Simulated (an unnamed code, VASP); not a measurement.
**One calculation of Hf, two programs**

```
Hf
1.0
     3.20476    0.00000    0.00000
    -1.60238    2.77541    0.00000
     0.00000    0.00000   32.73652
Hf
8
Cartesian
  0.0000 1.8503 7.5000
  1.6024 0.9251 10.0338
  0.0000 1.8503 12.5676
  1.6024 0.9251 15.1014
  0.0000 1.8503 17.6352
  1.6024 0.9251 20.1689
  0.0000 1.8503 22.7027
  1.6024 0.9251 25.2365
```

Alike in both runs: task single point; functional PBE; k mesh 12 × 12 × 1; occupations gaussian, width 0.1 eV; no spin polarisation.

|  | VASP | unnamed code |
| --- | --- | --- |
| version | VASP 6.6.1 | unnamed code |
| potentials or method | VASP PAW PBE potentials, release 64 (Hf_pv) | scalar-relativistic, plane waves, PAW |
| plane-wave cutoff (eV) | 520 | 420 |
| valence electrons in the cell | 80 | 208 |

```csv
,VASP,unnamed code,unnamed code less VASP
gap on the k mesh at the Fermi level (eV),none,none,-
rms of the force components (eV/Å),0.294,0.285,-0.0088
```

Atom by atom the forces differ by 0.011 eV/Å (rms over components). A gap of «none» marks a metal or a gap that the smearing closes. With one functional, cell and mesh, what is left measures potentials, basis and numerics. VASP's potentials hold 80 valence electrons a cell and the unnamed code's 208, so a difference there can come from the potentials and not from the codes. The unnamed code's warnings: xc potential rough in thin density.

Spin-orbit coupling is off throughout.

Time and hardware:

|  | VASP | unnamed code |
| --- | --- | --- |
| wall time | not given | 64 s |
| run on | 1 core | 2 threads |
| processor | AMD EPYC 9R45 (Zen 5) | Arm Neoverse V1 |
| launch command | `mpirun -np 1 vasp_std > vasp.out` | `dft run input.yaml --threads 2 --pin off --max-ram 5632MiB --backend cpu --events-out ev --progress --plain --runs-dir out` |

Each run was timed once on a shared host, so it is rough. A time includes anything else that the run computed. The unnamed code was a development build.
